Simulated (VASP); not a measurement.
# Ga2O3 (C2/m) in VASP: single point with PBE

Aim: the single point of Ga2O3 with PBE.

All numbers are computed with VASP 6.6.1; they aren't measurements. Logs are shortened: lines on timing, memory, paths and dates and some standing lists are left out, and cuts for length are marked.

**1. The cell of the first run**

The structure is monoclinic, space group C2/m (No. 12). Conventional cell: a = 12.953 Å, b = 3.207 Å, c = 5.891 Å, α = 90.00°, β = 104.24°, γ = 90.00°. Within 2.5 Å of Ga (site symmetry m) lie 4 O at 1.86 to 1.93 Å. Ga (site symmetry m) has 6 O at 2.02 to 2.15 Å within 2.7 Å. O (site symmetry m) has 3 Ga at 1.86 to 2.02 Å within 2.5 Å. O (site symmetry m) has 4 Ga at 1.93 to 2.15 Å and 3 O at 2.65 to 2.79 Å within 2.8 Å. Within 2.6 Å of O (site symmetry m) lie 3 Ga at 1.93 to 2.05 Å.

**2. Single point, PBE (strain +0.0400 x Voigt [1, 1, 0, 0, 0, 0])**

The input, INCAR:

```
PREC = Accurate
ENCUT = 520
EDIFF = 1E-7
ISMEAR = 0
SIGMA = 0.05
LREAL = F
LASPH = T
NELM = 60
ALGO = Normal
ISIF = 2
LWAVE = F
LCHARG = F
GGA = PE
NBANDS = 55
KPAR = 4
```

The input, KPOINTS:

```
regular mesh
0
Gamma
  10 10 6
```

The input, POSCAR:

```
Ga2O3
1.0
    6.4765277822     -1.6034267860      0.0114924401
    6.4765277822      1.6034267860      0.0114924401
   -1.4588324020      0.0000000000      5.7076941923
Ga O
4 6
Direct
    0.0899134338      0.0899134338      0.7947233208
    0.9100865662      0.9100865662      0.2052766792
    0.6585007301      0.6585007301      0.3141978956
    0.3414992699      0.3414992699      0.6858021044
    0.1634883775      0.1634883775      0.1092060622
    0.8365116225      0.8365116225      0.8907939378
    0.1737013130      0.1737013130      0.5643594347
    0.8262986870      0.8262986870      0.4356405653
    0.4960195697      0.4960195697      0.2566813608
    0.5039804303      0.5039804303      0.7433186392
```

Potentials or basis: VASP PAW PBE potentials, release 64 (Ga_d, O).

Started as:

```console
> cat potpaw_PBE.64/Ga_d/POTCAR potpaw_PBE.64/O/POTCAR > POTCAR
> mpirun -np 4 vasp_std > vasp.out
```

OUTCAR:

```text
PREC = Accurate
   ENCUT = 520
   EDIFF = 1E-7
   ISMEAR = 0
   LREAL = F
   LASPH = T
   NELM = 60
   ISIF = 2
   GGA = PE

 ion  position               nearest neighbor table
   1  0.090  0.090  0.795-   5 1.86  10 1.93  10 1.93   7 1.93
   2  0.910  0.910  0.205-   6 1.86   9 1.93   9 1.93   8 1.93
   3  0.659  0.659  0.314-   5 2.02   5 2.02   9 2.05   8 2.11   7 2.15   7 2.15
   4  0.341  0.341  0.686-   6 2.02   6 2.02  10 2.05   7 2.11   8 2.15   8 2.15
   5  0.163  0.163  0.109-   1 1.86   3 2.02   3 2.02
   6  0.837  0.837  0.891-   2 1.86   4 2.02   4 2.02
   7  0.174  0.174  0.564-   1 1.93   4 2.11   3 2.15   3 2.15
   8  0.826  0.826  0.436-   2 1.93   3 2.11   4 2.15   4 2.15
   9  0.496  0.496  0.257-   2 1.93   2 1.93   3 2.05
  10  0.504  0.504  0.743-   1 1.93   1 1.93   4 2.05

  LATTYP: Found a base centered monoclinic cell.
 ALAT       =    12.9530759574
 B/A-ratio  =     0.2475746751
 C/A-ratio  =     0.4548091044
 COS(beta)  =    -0.2459104502

  Lattice vectors:

 A1 = (   6.4765277822,  -1.6034267860,   0.0114924401)
 A2 = (   6.4765277822,   1.6034267860,   0.0114924401)
 A3 = (  -1.4588324020,   0.0000000000,   5.7076941923)

Analysis of symmetry for initial positions (statically):
=====================================================================
 Subroutine PRICEL returns:
 Original cell was already a primitive cell.

 Routine SETGRP: Setting up the symmetry group for a
 base centered monoclinic supercell.

 Subroutine GETGRP returns: Found  4 space group operations
 (whereof  4 operations were pure point group operations)
 out of a pool of  4 trial point group operations.

The static configuration has the point symmetry C_2h.

Analysis of symmetry for dynamics (positions and initial velocities):
=====================================================================
 Subroutine PRICEL returns:
 Original cell was already a primitive cell.

 Routine SETGRP: Setting up the symmetry group for a
 base centered monoclinic supercell.

 Subroutine GETGRP returns: Found  4 space group operations
 (whereof  4 operations were pure point group operations)
 out of a pool of  4 trial point group operations.

The dynamic configuration has the point symmetry C_2h.

 Subroutine INISYM returns: Found  4 space group operations
 (whereof  4 operations are pure point group operations),
 and found     1 'primitive' translations

----------------------------------------------------------------------------------------

                                     Primitive cell

  volume of cell :     118.5984

  direct lattice vectors                    reciprocal lattice vectors
     6.476527782 -1.603426786  0.011492440     0.077166863 -0.311832136  0.019723117
     6.476527782  1.603426786  0.011492440     0.077166863  0.311832136  0.019723117
    -1.458832402  0.000000000  5.707694192    -0.000310751  0.000000000  0.175122674

  length of vectors
     6.672070267  6.672070267  5.891176875     0.321843141  0.321843141  0.175122949

  position of ions in fractional coordinates (direct lattice)
     0.089913434  0.089913434  0.794723321
     0.910086566  0.910086566  0.205276679
     0.658500730  0.658500730  0.314197896
     0.341499270  0.341499270  0.685802104
     0.163488378  0.163488378  0.109206062
     0.836511622  0.836511622  0.890793938
     0.173701313  0.173701313  0.564359435
     0.826298687  0.826298687  0.435640565
     0.496019570  0.496019570  0.256681361
     0.503980430  0.503980430  0.743318639

  ion indices of the primitive-cell ions
   primitive index   ion index
                 1           1
                 2           2
                 3           3
                 4           4
                 5           5
                 6           6
                 7           7
                 8           8
                 9           9
                10          10

----------------------------------------------------------------------------------------

 KPOINTS: regular mesh

Automatic generation of k-mesh.
 Grid dimensions read from file:
 generate k-points for:   10   10    6

 Generating k-lattice:

  Cartesian coordinates                     Fractional coordinates (reciprocal lattice)
     0.007716686 -0.031183214  0.001972312     0.100000000  0.000000000 -0.000000000
     0.007716686  0.031183214  0.001972312     0.000000000  0.100000000 -0.000000000
    -0.000051792  0.000000000  0.029187112     0.000000000  0.000000000  0.166666667

  Length of vectors
     0.032184314  0.032184314  0.029187158

  Shift w.r.t. Gamma in fractional coordinates (k-lattice)
     0.000000000  0.000000000  0.000000000

 Subroutine IBZKPT returns following result:
 ===========================================

 Found    172 irreducible k-points:

 Following reciprocal coordinates:
            Coordinates               Weight
  0.000000  0.000000  0.000000      1.000000
  0.100000 -0.000000  0.000000      4.000000
  0.200000 -0.000000  0.000000      4.000000
  0.300000 -0.000000  0.000000      4.000000
  0.400000 -0.000000  0.000000      4.000000
  0.500000 -0.000000  0.000000      2.000000
[... 16 lines left out ...]
  0.300000  0.300000  0.000000      2.000000
  0.400000  0.300000  0.000000      4.000000
 [... further k-points ...]
   k-points           NKPTS =    172   k-points in BZ     NKDIM =    172   number of bands    NBANDS=     55
   number of dos      NEDOS =    301   number of ions     NIONS =     10
   total plane-waves  NPLWV = 120000
   dimension x,y,z NGX =    50 NGY =   50 NGZ =   48
   dimension x,y,z NGXF=   100 NGYF=  100 NGZF=   96
   ions per type =               4   6
   NGX,Y,Z   is equivalent  to a cutoff of  12.46, 12.46, 13.55 a.u.
   NGXF,Y,Z  is equivalent  to a cutoff of  24.92, 24.92, 27.09 a.u.
 SYSTEM =  unknown system
   PREC   = accura    normal or accurate (medium, high low for compatibility)
   ISTART =      0    job   : 0-new  1-cont  2-samecut
   ICHARG =      2    charge: 1-file 2-atom 10-const
   ISPIN  =      1    spin polarized calculation?
   LNONCOLLINEAR =      F non collinear calculations
   LSORBIT =      F    spin-orbit coupling
   LASPH  =      T    aspherical Exc in radial PAW
   ENCUT  =  520.0 eV  38.22 Ry    6.18 a.u.  12.41 12.41 10.95*2*pi/ulx,y,z
   NELM   =     60;   NELMIN=  2; NELMDL= -5     # of ELM steps
   EDIFF  = 0.1E-06   stopping-criterion for ELM
   LREAL  =      F    real-space projection
   EDIFFG = 0.1E-05   stopping-criterion for IOM
   NSW    =      0    number of steps for IOM
   IBRION =     -1    ionic relax: 0-MD 1-quasi-New 2-CG
   NFREE  =      0    steps in history (QN), initial steepest desc. (CG)
   ISIF   =      2    stress and relaxation
   ISYM   =      2    0-nonsym 1-usesym 2-fastsym
   POTIM  = 0.5000    time-step for ionic-motion
   TEBEG  =    0.0;   TEEND  =   0.0 temperature during run
   PSTRESS=    0.0 pullay stress
   NELECT =      88.0000    total number of electrons
   NUPDOWN=      -1.0000    fix difference up-down
   EMIN   =  10.00;   EMAX   =-10.00  energy-range for DOS
   EFERMI =   0.00;   METHOD = LEGACY
   ISMEAR =     0;   SIGMA  =   0.05  broadening in eV -4-tet -1-fermi 0-gaus
   EFERMI_NEDOS =   21; number of points for ismear=-14 and -15
   IALGO  =     38    algorithm
   IMIX   =      4    mixing-type and parameters
     AMIX     =   0.40;   BMIX     =  1.00
     AMIX_MAG =   1.60;   BMIX_MAG =  1.00
  volume/ion in A,a.u.               =      11.86        80.03
  Fermi-wavevector in a.u.,A,eV,Ry     =   1.482095  2.800754 29.886636  2.196606
  Thomas-Fermi vector in A             =   2.595924
   LORBIT       =      0    0 simple, 1 ext, 2 COOP (PROOUT), +10 PAW based schemes
   GGA     = PE    functional components
   LHFCALC =     F    Hartree Fock is set to
   AEXX    =    0.0000 exact exchange contribution
   IVDW    =     0    specifies the selected vdW correction
   LEPSILON=     F    determine dielectric tensor
   LRPA    =     F    only Hartree local field effects (RPA)
 non-spin polarized calculation
 Gauss-broadening in eV      SIGMA  =   0.05
  energy-cutoff  :      520.00
  volume of cell :      118.60
 maximum number of plane-waves:      3219
 NGX is ok and might be reduce to    50

 number of electron      88.0000009 magnetization

 Free energy of the ion-electron system (eV)
  ---------------------------------------------------
  ext. energy  EPLUGINS =         0.00000000
  ---------------------------------------------------
  free energy    TOTEN  =       -59.26874583 eV

  energy without entropy =      -59.26874583  energy(sigma->0) =      -59.26874583

 E-fermi :   3.2185     XC(G=0): -10.9558

 val. band max:        2.9577889642   @ k =  -0.1000   0.1000   0.0000
 cond. band min:       4.0805512257   @ k =   0.0000   0.0000   0.0000
 fundamental gap:      1.1227622615
 Fermi energy:         3.2184963408

 k-point     1 :       0.0000    0.0000    0.0000
  band No.  band energies     occupation
      1     -15.3960      2.00000
      2     -14.5225      2.00000
      3     -14.3129      2.00000
      4     -14.2092      2.00000
      5     -14.0713      2.00000
      6     -14.0638      2.00000
[... 47 lines left out ...]
     54      13.9880      0.00000
     55      14.0136      0.00000

 k-point     2 :       0.1000   -0.0000    0.0000
  band No.  band energies     occupation
      1     -15.3348      2.00000
      2     -14.5072      2.00000
      3     -14.2905      2.00000
      4     -14.1900      2.00000
      5     -14.0767      2.00000
      6     -14.0658      2.00000
[... 47 lines left out ...]
     54      13.3220      0.00000
     55      13.6399      0.00000
[... 1216 lines left out ...]
     54      13.8316      0.00000
     55      13.9522      0.00000

 k-point    24 :       0.4000    0.3000    0.0000
  band No.  band energies     occupation
      1     -15.2022      2.00000
      2     -14.7733      2.00000
      3     -14.1999      2.00000
      4     -14.1549      2.00000
      5     -14.0890      2.00000
      6     -14.0646      2.00000
[... 47 lines left out ...]
     54      13.0284      0.00000
     55      14.1888      0.00000

 [... further k-points ...]

------------------------ aborting loop because EDIFF is reached ----------------------------------------

  FORCE on cell =-STRESS in cart. coord.  units (eV):
  Direction    XX          YY          ZZ          XY          YZ          ZX
  --------------------------------------------------------------------------------------
  -------------------------------------------------------------------------------------
  Total       -9.4046514    -12.1043181     -3.2810843      0.0000000      0.0000000     -0.0544254
  in kB     -127.0498920   -163.5203947    -44.3250249      0.0000000      0.0000000     -0.7352469
  external PRESSURE =    -111.6317705 kB  Pullay stress =       0.0000000 kB

 VOLUME and BASIS-vectors are now :
 -----------------------------------------------------------------------------
  energy-cutoff  :      520.00
  volume of cell :      118.60
      direct lattice vectors                 reciprocal lattice vectors
     6.476527782 -1.603426786  0.011492440     0.077166863 -0.311832136  0.019723117
     6.476527782  1.603426786  0.011492440     0.077166863  0.311832136  0.019723117
    -1.458832402  0.000000000  5.707694192    -0.000310751  0.000000000  0.175122674

 POSITION                                       TOTAL-FORCE (eV/Angst)
 -----------------------------------------------------------------------------------
      0.00529      0.00000      4.53810        -0.582563      0.000000     -0.405199
     11.48894      0.00000      1.19257         0.582563      0.000000      0.405199
      8.07123      0.00000      1.80848        -0.195230      0.000000     -0.095809
      3.42299      0.00000      3.92220         0.195230      0.000000      0.095809
      1.95836      0.00000      0.62707        -0.199769      0.000000      0.236212
      9.53586      0.00000      5.10361         0.199769      0.000000     -0.236212
      1.42666      0.00000      3.22518         0.149056      0.000000      0.090847
     10.06757      0.00000      2.50550        -0.149056      0.000000     -0.090847
      6.05051      0.00000      1.47646        -0.320197      0.000000     -0.160399
      5.44371      0.00000      4.25422         0.320197      0.000000      0.160399
 -----------------------------------------------------------------------------------
    total drift:                               -0.000000      0.000000     -0.000000

  FREE ENERGIE OF THE ION-ELECTRON SYSTEM (eV)
  ---------------------------------------------------
  free  energy   TOTEN  =       -59.2687458256 eV

  energy  without entropy=      -59.2687458256  energy(sigma->0) =      -59.26874583
```

It took 12 min on 4 MPI ranks of Oxide Virtual Turin-like, shared host; peak memory 0.88 GiB.

Results:

```yaml
Free_energy: -59.2687 eV
Pressure: -11.2 GPa
Largest_force: 0.710 eV/Å
Band_gap_on_the_k_mesh: 1.12 eV (least direct gap 1.13 eV)
```

Forces in eV/Å, atoms in the order of the input:
```
Ga  -0.583  0.000 -0.405
Ga   0.583  0.000  0.405
Ga  -0.195  0.000 -0.096
Ga   0.195  0.000  0.096
O   -0.200  0.000  0.236
O    0.200  0.000 -0.236
O    0.149  0.000  0.091
O   -0.149  0.000 -0.091
O   -0.320  0.000 -0.160
O    0.320  0.000  0.160
```

Stress tensor (GPa, compression positive):
```
-12.70   0.00  -0.07
  0.00 -16.35   0.00
 -0.07   0.00  -4.43
```

Levels at points of the mesh, in eV from the valence-band top:
```tsv
k point	band 40	band 41	band 42	band 43	band 44	band 45	band 46	band 47	band 48	band 49
(0.00, 0.00, 0.00)	-1.05	-1.00	-0.67	-0.54	-0.01	1.12	4.58	5.11	5.51	6.83
(0.50, 0.00, 0.00)	-1.47	-0.94	-0.86	-0.73	0.00	4.57	5.39	5.99	5.99	6.99
(0.50, 0.50, 0.00)	-1.12	-1.04	-1.03	-0.71	-0.07	3.31	3.52	4.77	5.12	6.90
(0.00, 0.00, 0.50)	-1.39	-0.95	-0.89	-0.68	-0.56	3.38	3.72	5.26	5.72	6.75
(0.50, 0.00, 0.50)	-1.43	-1.13	-1.04	-0.89	-0.66	5.49	5.57	6.64	6.69	7.51
(0.50, 0.50, 0.50)	-1.04	-0.98	-0.88	-0.72	-0.19	3.77	4.13	4.85	4.95	6.15
```

Caveat: the cell differs from its parent crystal (strain +0.0400 x Voigt [1, 1, 0, 0, 0, 0]); the stress differs along the axes, from -16 to -4 GPa.
